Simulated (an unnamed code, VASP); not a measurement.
## One calculation of CaOs, two programs

The input INCAR:

```
SYSTEM = CaOs
  ALGO = Normal
  EDIFF = 1E-6
  EDIFFG = -0.04
  ENCUT = 600
  GGA = PE
  IBRION = 2
  ISIF = 3
  ISMEAR = 0
  LASPH = .True.
  LCHARG = .False.
  LREAL = .False.
  LWAVE = .False.
  NELM = 80
  NSW = 90
  PREC = Accurate
  SIGMA = 0.1
```

The input KPOINTS:

```
k-points
0
Gamma
  6 6 6
  0 0 0
```

Contents of POSCAR:

```
CaOs
1.0
    0.0000000000      2.7626852228      2.7626852228
    2.7626852228      0.0000000000      2.7626852228
    2.7626852228      2.7626852228      0.0000000000
Ca Os
1 1
Direct
    0.0000000000      0.0000000000      0.0000000000
    0.5000000000      0.5000000000      0.5000000000
```

Input for the unnamed code:

```yaml
crystal:
  lattice:
    - [0.0, 2.7626852228, 2.7626852228]
    - [2.7626852228, 0.0, 2.7626852228]
    - [2.7626852228, 2.7626852228, 0.0]
  atoms:
    - { symbol: Ca, position: [0.0, 0.0, 0.0] }
    - { symbol: Os, position: [0.5, 0.5, 0.5] }
basis:
  ecutwfc: 420
kpoints:
  mp_grid: { grid: [6, 6, 6] }
hamiltonian:
  xc: pbe
scf:
  occupations: { method: gaussian, width: 0.1 }
  lower_state_search: "off"
output:
  forces: true
  stress: true
  eigenvalues: true
relax:
  adjacent_minimum: "off"
  f_tol: 0.04
  max_steps: 70
  cell: { stress_tol: 0.4 }
```

Alike in both runs: task relaxation of cell and atoms; functional PBE; k mesh 6 × 6 × 6; occupations gaussian, width 0.1 eV; no spin polarisation.

|  | VASP | unnamed code |
| --- | --- | --- |
| version | VASP 6.6.1 | unnamed code |
| potentials or method | VASP PAW PBE potentials, release 64 (Ca_sv, Os), cutoff 600 eV | scalar-relativistic, plane waves, PAW |
| valence electrons in the cell | 18 | 26 |

```tsv
	VASP	unnamed code	unnamed code less VASP
gap on the k mesh at the Fermi level, each at its own relaxed structure (eV)	none	none	-
relaxed volume (Å³/atom)	24.40	24.32	-0.082
relaxed length of the cell vector where the two differ most in proportion (Å)	4.102	4.097	-0.0046
```

A gap of «none» marks a metal or a gap that the smearing closes. VASP's potentials hold 18 valence electrons a cell and the unnamed code's 26, so a difference there can come from the potentials and not from the codes.

Neither program's run includes spin-orbit coupling. Noted on VASP's run: the volume moved by over 15 %.

Time and hardware:

- unnamed code: 3.3 s of wall time on 1 thread of an Arm Neoverse V1, started by `dft run input.yaml --threads 1 --pin off --max-ram 2560MiB --backend cpu --events-out ev --progress --plain --runs-dir out`.

Each run was timed once on a host shared with other jobs, which can slow it. The unnamed code's time covers its whole relaxation, of 3 steps. The unnamed code was a development build.
